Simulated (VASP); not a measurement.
A run of VASP 6.6.1:

INCAR

```
  PREC = Accurate
  ENCUT = 500
  EDIFF = 1E-6
  ISMEAR = 0
  SIGMA = 0.02
  LREAL = F
  LASPH = T
  NELM = 120
  ALGO = Normal
  ISIF = 2
  LWAVE = F
  LCHARG = F
  GGA = PE
  NBANDS = 16
  GGA_COMPAT = F
```

KPOINTS

```
Automatic mesh
0
Gamma
  8 8 8
```

The input POSCAR:

```
CdTe
1.0
    0.0205747424      3.3221133853      3.2986762873
    3.3221133853      0.0205747424      3.2986762873
    3.3426881278      3.3426881278      0.0000000001
Cd Te
1 1
Direct
    0.0011374482      0.0011374482     -0.0011374482
    0.2488625518      0.2488625518      0.2511374482
```

Potentials or basis: VASP PAW PBE potentials, release 64 (Cd, Te).

Command:

```console
$ cat potpaw_PBE.64/Cd/POTCAR potpaw_PBE.64/Te/POTCAR > POTCAR
$ mpirun -np 1 vasp_std > vasp.out
```

Hardware: 1 thread of Intel Xeon 8259CL, with other jobs on the host.

**Question.** How long does it take, and how much memory?

**Answer.** Wall time 2.6 min on 1 thread of Intel Xeon 8259CL, with other jobs on the host, peak memory 0.28 GiB. Counts: scf iterations 12, k points 95.
